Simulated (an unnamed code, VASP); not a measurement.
# Two plane-wave programs on TiO

```
CELL_PARAMETERS angstrom
2.85161 0.00000 0.00000
-1.42580 2.46956 0.00000
0.00000 0.00000 5.56750
ATOMIC_POSITIONS crystal
Ti 0.35136 0.69742 0.26234
Ti 0.58644 0.25777 0.74133
O 0.99192 0.02435 0.98018
O 0.98292 0.92345 0.52043
```

Alike in both runs: task relaxation of cell and atoms; functional PBEsol; k mesh 12 × 12 × 4; occupations gaussian, width 0.1 eV; no spin polarisation.

|  | VASP | unnamed code |
| --- | --- | --- |
| version | VASP 6.6.1 | unnamed code |
| potentials or method | VASP PAW PBE potentials, release 64 (Ti_sv, O), cutoff 600 eV | scalar-relativistic, plane waves, PAW |
| valence electrons in the cell | 36 | 36 |

```tsv
	VASP	unnamed code	unnamed code less VASP
gap on the k mesh at the Fermi level, each at its own relaxed structure (eV)	none	none	-
relaxed volume (Å³/atom)	9.41	9.39	-0.022
relaxed cell length with the largest relative difference (Å)	5.462	5.456	-0.0061
```

VASP's potentials were made for PBE, not for PBEsol. A gap of «none» marks a metal or a gap that the smearing closes.

Run times:

|  | VASP | unnamed code |
| --- | --- | --- |
| wall time | not given | 259 s |
| run on | 1 core | 1 thread |
| processor | Intel Xeon 6975P-C (Granite Rapids) | Intel Xeon Platinum 8259CL (Skylake/Cascade Lake) |
| launch command | `mpirun -np 1 vasp_std > vasp.out` | `dft run input.yaml --threads 1 --pin off --max-ram 2560MiB --backend cpu --events-out ev --progress --plain --runs-dir out` |

Each run was timed once on a shared host, so it is rough. The unnamed code's time covers its whole relaxation, of 8 steps. The unnamed code was a development build. These times show the scale of the cost.
